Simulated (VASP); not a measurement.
# Fe (P-1) in VASP: electric field gradients with LDA

Aim: the electric field gradients of Fe with LDA.

Everything below comes from runs of VASP 6.6.1. Logs are shortened: lines on timing, memory, paths and dates and some standing lists are left out, and cuts for length are marked.

## Step 1: The cell of the first run

The typed cell holds 1 atom: a = 2.722 Å, b = 2.436 Å, c = 2.418 Å, α = 70.58°, β = 58.03°, γ = 57.37°.

## Step 2: Electric field gradients, LDA, collinear spin, ferromagnetic start (equal xy, yz and zx shear strains of -3 %)

File INCAR:

```
SYSTEM = Fe
  PREC = Accurate
  ENCUT = 520
  EDIFF = 1E-8
  ISMEAR = -1
  SIGMA = 0.05
  LREAL = .False.
  LASPH = .True.
  NELM = 200
  ALGO = Normal
  ISIF = 2
  LWAVE = .False.
  LCHARG = .False.
  ISPIN = 2
  MAGMOM = 3
  LORBIT = 11
  LMAXMIX = 4
  LEFG = .True.
  NBANDS = 14
  GGA_COMPAT = .False.
```

File KPOINTS:

```
regular mesh
0
Gamma
  16 16 16
  0 0 0
```

File POSCAR:

```
Fe
1.0
   -0.0586026728      1.9122631132      1.9359790669
    1.4689631325     -0.0519531731      1.9426285666
    1.4693136145      1.9192630950     -0.0516026910
Fe
1
Direct
    0.0000000000      0.0000000000      0.0000000000
```

Potentials or basis: VASP PAW LDA potentials, release 64 (Fe).

Started as:

```console
> cat potpaw_LDA.64/Fe/POTCAR > POTCAR
> mpirun -np 1 vasp_std > vasp.out
```

OUTCAR:

```text
SYSTEM = Fe
   PREC = Accurate
   ENCUT = 520
   EDIFF = 1E-8
   ISMEAR = -1
   LREAL = .False.
   LASPH = .True.
   NELM = 200
   ISIF = 2
   ISPIN = 2
   LORBIT = 11

 ion  position               nearest neighbor table
   1  0.000  0.000  0.000-

  Warning from LATTYP: Got some problem with cell dimensions!
  Tried to take original basis but could not verify dimensions!
  LATTYP: Found a triclinic cell.
 ALAT       =     2.5070018798
 B/A-ratio  =     1.1956726742
 C/A-ratio  =     1.1184842366
 COS(alpha) =     0.0002480528
 COS(beta)  =     0.5658861277
 COS(gamma) =     0.6211701232

  Lattice vectors:

 A1 = (  -1.5279162873,  -0.0069999818,   1.9875817579)
 A2 = (  -2.9968794198,   0.0449531913,   0.0449531913)
 A3 = (  -0.0003504820,  -1.9712162681,   1.9942312576)

Analysis of symmetry for initial positions (statically):
=====================================================================
 Subroutine PRICEL returns:
 Original cell was already a primitive cell.

 Routine SETGRP: Setting up the symmetry group for a
 triclinic supercell.

 Subroutine GETGRP returns: Found  2 space group operations
 (whereof  2 operations were pure point group operations)
 out of a pool of  2 trial point group operations.

The static configuration has the point symmetry S_2 .

Analysis of symmetry for dynamics (positions and initial velocities):
=====================================================================
 Subroutine PRICEL returns:
 Original cell was already a primitive cell.

 Routine SETGRP: Setting up the symmetry group for a
 triclinic supercell.

 Subroutine GETGRP returns: Found  2 space group operations
 (whereof  2 operations were pure point group operations)
 out of a pool of  2 trial point group operations.

The dynamic configuration has the point symmetry S_2 .

Analysis of structural, dynamic, and magnetic symmetry:
=====================================================================
 Subroutine PRICEL returns:
 Original cell was already a primitive cell.

 Routine SETGRP: Setting up the symmetry group for a
 triclinic supercell.

 Subroutine GETGRP returns: Found  2 space group operations
 (whereof  2 operations were pure point group operations)
 out of a pool of  2 trial point group operations.

The overall configuration has the point symmetry S_2 .

 Subroutine INISYM returns: Found  2 space group operations
 (whereof  2 operations are pure point group operations),
 and found     1 'primitive' translations

----------------------------------------------------------------------------------------

                                     Primitive cell

  volume of cell :      11.4275

  direct lattice vectors                    reciprocal lattice vectors
    -0.058602673  1.912263113  1.935979067    -0.326033329  0.256411470  0.253394981
     1.468963133 -0.051953173  1.942628567     0.333786291 -0.248658508  0.255716226
     1.469313615  1.919263095 -0.051602691     0.333879585  0.258826008 -0.245548725

  length of vectors
     2.721800771  2.436053687  2.417667505     0.486059245  0.488502948  0.488631411

  position of ions in fractional coordinates (direct lattice)
     0.000000000  0.000000000  0.000000000

  ion indices of the primitive-cell ions
   primitive index   ion index
                 1           1

----------------------------------------------------------------------------------------

 KPOINTS: regular mesh

Automatic generation of k-mesh.
 Grid dimensions read from file:
 generate k-points for:   16   16   16

 Generating k-lattice:

  Cartesian coordinates                     Fractional coordinates (reciprocal lattice)
    -0.020377083  0.016025717  0.015837186     0.062500000  0.000000000  0.000000000
     0.020861643 -0.015541157  0.015982264    -0.000000000  0.062500000 -0.000000000
     0.020867474  0.016176626 -0.015346795     0.000000000 -0.000000000  0.062500000

  Length of vectors
     0.030378703  0.030531434  0.030539463

  Shift w.r.t. Gamma in fractional coordinates (k-lattice)
     0.000000000  0.000000000  0.000000000

[... 67 lines left out ...]
   IALGO  =     38    algorithm
   IMIX   =      4    mixing-type and parameters
     AMIX     =   0.40;   BMIX     =  1.00
     AMIX_MAG =   1.60;   BMIX_MAG =  1.00
  volume/ion in A,a.u.               =      11.43        77.12
  Fermi-wavevector in a.u.,A,eV,Ry     =   1.453633  2.746969 28.749787  2.113050
  Thomas-Fermi vector in A             =   2.570877
   LORBIT       =     11    0 simple, 1 ext, 2 COOP (PROOUT), +10 PAW based schemes
   GGA     = CA    functional components
   LHFCALC =     F    Hartree Fock is set to
   AEXX    =    0.0000 exact exchange contribution
   IVDW    =     0    specifies the selected vdW correction
   LEPSILON=     F    determine dielectric tensor
   LRPA    =     F    only Hartree local field effects (RPA)
 spin polarized calculation
  energy-cutoff  :      520.00
  volume of cell :       11.43
 maximum number of plane-waves:       322
   NGX = 11   NGY =  9   NGZ =  9

 number of electron       7.9999992 magnetization       2.1358182

 Free energy of the ion-electron system (eV)
  ---------------------------------------------------
  ext. energy  EPLUGINS =         0.00000000
  ---------------------------------------------------
  free energy    TOTEN  =        -9.12996927 eV

  energy without entropy =       -9.12007483  energy(sigma->0) =       -9.12502205

 E-fermi :   5.6509     XC(G=0): -13.3815

 val. band max:        5.6505680495   @ k =   0.1875  -0.3125   0.3750
 cond. band min:       5.6512913915   @ k =   0.1875   0.4375   0.3750
 fundamental gap:      0.0007233420
 Fermi energy:         5.6509222216

 spin component 1

 k-point     1 :       0.0000    0.0000    0.0000
  band No.  band energies     occupation
      1      -2.8677      1.00000
      2       3.0822      1.00000
      3       3.3244      1.00000
      4       3.7155      1.00000
      5       4.4522      1.00000
      6       4.8825      1.00000
      7      29.1318      0.00000
      8      30.5339      0.00000
      9      31.4586      0.00000
     10      34.7686      0.00000
     11      35.9435      0.00000
     12      36.3225      0.00000
     13      36.3502      0.00000
     14      37.9172      0.00000
[... 379 lines left out ...]
      3       3.1854      1.00000
      4       4.1395      1.00000
      5       4.4057      1.00000
      6       4.8186      1.00000
      7      24.7888      0.00000
      8      27.3183      0.00000
      9      30.5209      0.00000
     10      32.6482      0.00000
     11      35.3267      0.00000
     12      36.1182      0.00000
     13      38.1980      0.00000
     14      39.7872      0.00000

 [... further k-points ...]

 Fermi energy:         5.6509222216

 spin component 2

 k-point     1 :       0.0000    0.0000    0.0000
  band No.  band energies     occupation
      1      -2.4919      1.00000
      2       4.7573      1.00000
      3       5.0669      0.99999
      4       5.5733      0.82520
      5       6.6032      0.00000
      6       7.1889      0.00000
      7      29.2856      0.00000
      8      30.7208      0.00000
      9      31.6628      0.00000
     10      35.3646      0.00000
     11      36.3518      0.00000
     12      37.1387      0.00000
     13      37.1532      0.00000
     14      38.6432      0.00000
[... 379 lines left out ...]
      3       4.8905      1.00000
      4       6.0225      0.00059
      5       6.5184      0.00000
      6       7.1131      0.00000
      7      25.3950      0.00000
      8      27.8255      0.00000
      9      30.8602      0.00000
     10      33.2951      0.00000
     11      35.7672      0.00000
     12      36.6747      0.00000
     13      38.7239      0.00000
     14      40.4559      0.00000

 [... further k-points ...]

------------------------ aborting loop because EDIFF is reached ----------------------------------------

  FORCE on cell =-STRESS in cart. coord.  units (eV):
  Direction    XX          YY          ZZ          XY          YZ          ZX
  --------------------------------------------------------------------------------------
  -------------------------------------------------------------------------------------
  Total       -1.7031851     -1.0541978     -1.1761995      0.1964456      0.1399686      0.1737186
  in kB     -238.7935229   -147.8028469   -164.9079807     27.5424808     19.6241709     24.3560601
  external PRESSURE =    -183.8347835 kB  Pullay stress =       0.0000000 kB

 VOLUME and BASIS-vectors are now :
 -----------------------------------------------------------------------------
  energy-cutoff  :      520.00
  volume of cell :       11.43
      direct lattice vectors                 reciprocal lattice vectors
    -0.058602673  1.912263113  1.935979067    -0.326033329  0.256411470  0.253394981
     1.468963133 -0.051953173  1.942628567     0.333786291 -0.248658508  0.255716226
     1.469313615  1.919263095 -0.051602691     0.333879585  0.258826008 -0.245548725

 POSITION                                       TOTAL-FORCE (eV/Angst)
 -----------------------------------------------------------------------------------
      0.00000      0.00000      0.00000         0.000000      0.000000     -0.000000
 -----------------------------------------------------------------------------------
    total drift:                                0.000000     -0.000000      0.000000

  FREE ENERGIE OF THE ION-ELECTRON SYSTEM (eV)
  ---------------------------------------------------
  free  energy   TOTEN  =        -9.1299692666 eV

  energy  without entropy=       -9.1200748295  energy(sigma->0) =       -9.12502205

 Electric field gradients (V/A^2)
---------------------------------------------------------------------
 ion       V_xx      V_yy      V_zz      V_xy      V_xz      V_yz
---------------------------------------------------------------------
   1       8.214    -4.202    -4.012    -2.196    -2.335    -3.437
---------------------------------------------------------------------

 Electric field gradients after diagonalization (V/A^2)
 (convention: |V_zz| > |V_xx| > |V_yy|)
----------------------------------------------------------------------
 ion       V_xx      V_yy      V_zz     asymmetry (V_yy - V_xx)/ V_zz
----------------------------------------------------------------------
   1      -8.171    -0.671     8.842       0.848
----------------------------------------------------------------------

           NMR quadrupolar parameters

 Cq : quadrupolar parameter    Cq=e*Q*V_zz/h
 eta: asymmetry parameters     (V_yy - V_xx)/ V_zz
 Q  : nuclear electric quadrupole moment in mb (millibarn)
----------------------------------------------------------------------
 ion       Cq(MHz)       eta       Q (mb)
----------------------------------------------------------------------
   1       0.021       0.848       1.000
----------------------------------------------------------------------

 total charge

# of ion       s       p       d       tot
------------------------------------------
    1        0.487   0.530   6.254   7.271

 magnetization (x)

# of ion       s       p       d       tot
------------------------------------------
    1       -0.011  -0.034   2.155   2.111
```

Run time: 11 min. Hardware: 1 thread of Oxide Virtual Turin-like, shared host; peak memory 0.52 GiB.

Results:

| Property | Result |
| --- | --- |
| Free energy | -9.1300 eV |
| Pressure | -18.4 GPa |
| Net moment | 2.14 μB per cell |
| Site moments | Fe +2.11 μB |
| Largest electric field gradient by atom | Fe +8.8 V/Å² |
| Valence electrons inside the program's atomic spheres | Fe 7.27 |

Electric field gradients, principal values (V/Å²):
```tsv
atom	least	middle	greatest (by size)
1 Fe	-0.671	-8.171	8.842
```

Caveat: the cell differs from its parent crystal (equal xy, yz and zx shear strains of -3 %); the stress differs along the axes, from -24 to -15 GPa; without QUAD_EFG the Cq values of the log hold for a quadrupole moment of 1 mb, not for the nuclei.
